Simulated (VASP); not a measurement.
# ZnIBr in VASP: single point with PBE+D3(BJ)

Aim: the single point of ZnIBr with PBE+D3(BJ).

Everything below comes from runs of VASP 6.6.1. Logs are shortened: lines on timing, memory, paths and dates and some standing lists are left out, and cuts for length are marked.

### 1 The cell of the first run

The cell holds a slab with vacuum, 3 atoms: a = 3.816 Å, b = 3.816 Å, c = 21.071 Å, α = 90.00°, β = 90.00°, γ = 120.00°.

### 2 Single point, PBE+D3(BJ)

Contents of INCAR:

```
ALGO = Normal
DIPOL = 0.5 0.5 0.500
EDIFF = 1E-6
ENCUT = 400
GGA = PE
GGA_COMPAT = False
IDIPOL = 3
ISIF = 2
ISMEAR = 0
IVDW = 12
LASPH = True
LCHARG = False
LDIPOL = True
LREAL = False
LWAVE = False
NBANDS = 20
NELM = 120
NELMDL = -8
PREC = Accurate
SIGMA = 0.05
```

Contents of KPOINTS:

```
k-points
0
Gamma
  12 12 1
```

Contents of POSCAR:

```
ZnIBr
1.0
    3.8164437947      0.0000000000      0.0000000000
   -1.9082218973      3.3051372783      0.0000000000
    0.0000000000      0.0000000000     21.0709689916
Zn Br I
1 1 1
Direct
    0.0000000000      0.0000000000      0.5034412283
    0.3333333333      0.6666666667      0.5797298745
    0.3333333333      0.6666666667      0.4168288972
```

Potentials or basis: VASP PAW PBE potentials, release 64 (Zn, Br, I).

Launch:

```
> cat potpaw_PBE.64/Zn/POTCAR potpaw_PBE.64/Br/POTCAR potpaw_PBE.64/I/POTCAR > POTCAR
> mpirun -np 1 vasp_std > vasp.out
```

OUTCAR:

```text
EDIFF = 1E-6
   ENCUT = 400
   GGA = PE
   ISIF = 2
   ISMEAR = 0
   IVDW = 12
   LASPH = True
   LREAL = False
   NELM = 120
   NELMDL = -8
   PREC = Accurate
 IVDW          = 12

 ion  position               nearest neighbor table
   1  0.000  0.000  0.503-   2 2.73   2 2.73   2 2.73   3 2.86   3 2.86   3 2.86
   2  0.333  0.667  0.580-   1 2.73   1 2.73   1 2.73
   3  0.333  0.667  0.417-   1 2.86   1 2.86   1 2.86

  LATTYP: Found a hexagonal cell.
 ALAT       =     3.8164437947
 C/A-ratio  =     5.5211003031

  Lattice vectors:

 A1 = (   3.8164437947,   0.0000000000,   0.0000000000)
 A2 = (  -1.9082218973,   3.3051372783,   0.0000000000)
 A3 = (   0.0000000000,   0.0000000000,  21.0709689916)

Analysis of symmetry for initial positions (statically):
=====================================================================
 Subroutine PRICEL returns:
 Original cell was already a primitive cell.

 Routine SETGRP: Setting up the symmetry group for a
 hexagonal supercell.

 Subroutine GETGRP returns: Found  6 space group operations
 (whereof  6 operations were pure point group operations)
 out of a pool of 24 trial point group operations.

The static configuration has the point symmetry C_3v.

Analysis of symmetry for dynamics (positions and initial velocities):
=====================================================================
 Subroutine PRICEL returns:
 Original cell was already a primitive cell.

 Routine SETGRP: Setting up the symmetry group for a
 hexagonal supercell.

 Subroutine GETGRP returns: Found  6 space group operations
 (whereof  6 operations were pure point group operations)
 out of a pool of 24 trial point group operations.

The dynamic configuration has the point symmetry C_3v.

 Subroutine INISYM returns: Found  6 space group operations
 (whereof  6 operations are pure point group operations),
 and found     1 'primitive' translations

----------------------------------------------------------------------------------------

                                     Primitive cell

  volume of cell :     265.7865

  direct lattice vectors                    reciprocal lattice vectors
     3.816443795  0.000000000  0.000000000     0.262024034  0.151279647  0.000000000
    -1.908221897  3.305137278  0.000000000     0.000000000  0.302559294  0.000000000
     0.000000000  0.000000000 21.070968992     0.000000000  0.000000000  0.047458662

  length of vectors
     3.816443795  3.816443795 21.070968992     0.302559294  0.302559294  0.047458662
[... 81 lines left out ...]
   IBRION =     -1    ionic relax: 0-MD 1-quasi-New 2-CG
   NFREE  =      0    steps in history (QN), initial steepest desc. (CG)
   ISIF   =      2    stress and relaxation
   ISYM   =      2    0-nonsym 1-usesym 2-fastsym
   POTIM  = 0.5000    time-step for ionic-motion
   TEBEG  =    0.0;   TEEND  =   0.0 temperature during run
   PSTRESS=    0.0 pullay stress
   NELECT =      26.0000    total number of electrons
   NUPDOWN=      -1.0000    fix difference up-down
   EMIN   =  10.00;   EMAX   =-10.00  energy-range for DOS
   EFERMI =   0.00;   METHOD = LEGACY
   ISMEAR =     0;   SIGMA  =   0.05  broadening in eV -4-tet -1-fermi 0-gaus
   EFERMI_NEDOS =   21; number of points for ismear=-14 and -15
   IALGO  =     38    algorithm
   IMIX   =      4    mixing-type and parameters
     AMIX     =   0.40;   BMIX     =  1.00
     AMIX_MAG =   1.60;   BMIX_MAG =  1.00
  volume/ion in A,a.u.               =      88.60       597.87
  Fermi-wavevector in a.u.,A,eV,Ry     =   0.754319  1.425456  7.741674  0.568997
  Thomas-Fermi vector in A             =   1.851959
   LORBIT       =      0    0 simple, 1 ext, 2 COOP (PROOUT), +10 PAW based schemes
   GGA     = PE    functional components
   LHFCALC =     F    Hartree Fock is set to
   AEXX    =    0.0000 exact exchange contribution
   IVDW    =    12    specifies the selected vdW correction
   LEPSILON=     F    determine dielectric tensor
   LRPA    =     F    only Hartree local field effects (RPA)
 non-spin polarized calculation
 Gauss-broadening in eV      SIGMA  =   0.05
  energy-cutoff  :      400.00
  volume of cell :      265.79
 maximum number of plane-waves:      4857
 NGX is ok and might be reduce to    28
   NGX = 13   NGY = 13   NGZ = 69

 number of electron      25.9999997 magnetization

 dipolmoment           0.000000      0.000000      0.027445 electrons x Angstroem

 Free energy of the ion-electron system (eV)
  ---------------------------------------------------
  ext. energy  EPLUGINS =         0.00000000
  ---------------------------------------------------
  free energy    TOTEN  =        -5.60784738 eV

  energy without entropy =       -5.60784738  energy(sigma->0) =       -5.60784738

 E-fermi :  -2.7672     XC(G=0):  -3.3175

 val. band max:       -3.0318495977   @ k =   0.0000   0.0000   0.0000
 cond. band min:      -1.6392115790   @ k =   0.5000   0.0000   0.0000
 fundamental gap:      1.3926380187
 Fermi energy:        -2.7672249437

 k-point     1 :       0.0000    0.0000    0.0000
  band No.  band energies     occupation
      1     -17.9843      2.00000
      2     -15.8626      2.00000
      3      -9.8467      2.00000
      4      -9.8467      2.00000
      5      -9.8375      2.00000
      6      -9.7541      2.00000
[... 426 lines left out ...]
     19       5.4570      0.00000
     20       5.6730      0.00000

------------------------ aborting loop because EDIFF is reached ----------------------------------------

 vacuum level on the upper side and lower side of the slab       (xc-potential included)         0.186        -0.196

 Edisp (eV)   -0.68293

 E8    (eV) :    -0.3067

  FORCE on cell =-STRESS in cart. coord.  units (eV):
  Direction    XX          YY          ZZ          XY          YZ          ZX
  --------------------------------------------------------------------------------------
  -------------------------------------------------------------------------------------
  Total      -0.04741    -0.04741    -0.05176    -0.00000     0.00000     0.00000
  in kB      -0.28580    -0.28580    -0.31201    -0.00000     0.00000     0.00000
  external pressure =       -0.29 kB  Pullay stress =        0.00 kB

 VOLUME and BASIS-vectors are now :
 -----------------------------------------------------------------------------
  energy-cutoff  :      400.00
  volume of cell :      265.79
      direct lattice vectors                 reciprocal lattice vectors
     3.816443795  0.000000000  0.000000000     0.262024034  0.151279647  0.000000000
    -1.908221897  3.305137278  0.000000000     0.000000000  0.302559294  0.000000000
     0.000000000  0.000000000 21.070968992     0.000000000  0.000000000  0.047458662

 POSITION                                       TOTAL-FORCE (eV/Angst)
 -----------------------------------------------------------------------------------
      0.00000      0.00000     10.60799        -0.000000      0.000000     -0.004745
     -0.00000      2.20342     12.21547         0.000000     -0.000000      0.011056
     -0.00000      2.20342      8.78299        -0.000000     -0.000000     -0.006312
 -----------------------------------------------------------------------------------
    total drift:                                0.000000     -0.000000     -0.000543

  FREE ENERGIE OF THE ION-ELECTRON SYSTEM (eV)
  ---------------------------------------------------
  free  energy   TOTEN  =        -6.2907806757 eV

  energy  without entropy=       -6.2907806757  energy(sigma->0) =       -6.29078068

 vacuum level on the upper side and lower side of the slab         2.842         2.448
```

stdout:

```text
POSCAR found type information on POSCAR ZnBrI
 POSCAR found :  3 types and       3 ions
 scaLAPACK will be used
 LDA part: xc-table for (Slater+PW92), standard interpolation
 POSCAR, INCAR and KPOINTS ok, starting setup
 FFT: planning ... GRIDC
 FFT: planning ... GRID_SOFT
 FFT: planning ... GRID
 WAVECAR not read
 entering main loop
```

Wall time 1.7 min (1 thread of Intel Xeon (Emerald Rapids), shared host); peak memory 0.37 GiB.

What came out:

```yaml
Free_energy: -6.2908 eV
Largest_force: 0.011 eV/Å
Band_gap_on_the_k_mesh: 1.39 eV (least direct gap 1.69 eV)
Dispersion_energy_per_atom: -0.228 eV
```

Forces in eV/Å, atoms in the order of the input:
```
Zn   0.000  0.000 -0.005
Br   0.000  0.000  0.011
I    0.000  0.000 -0.006
```

Levels at points of the mesh, in eV from the valence-band top:
```
           k point  band 9  band 10  band 11  band 12  band 13  band 14  band 15  band 16  band 17  band 18
(0.00, 0.00, 0.00)   -1.96    -1.45    -1.45     0.00     0.00     1.69     4.73     5.20     5.79     6.04
(0.50, 0.00, 0.00)   -3.80    -3.48    -2.25    -0.97    -0.90     1.39     3.81     5.25     6.61     7.00
```

Caveat: spin-orbit coupling is left out, which moves the levels of the heavy elements.
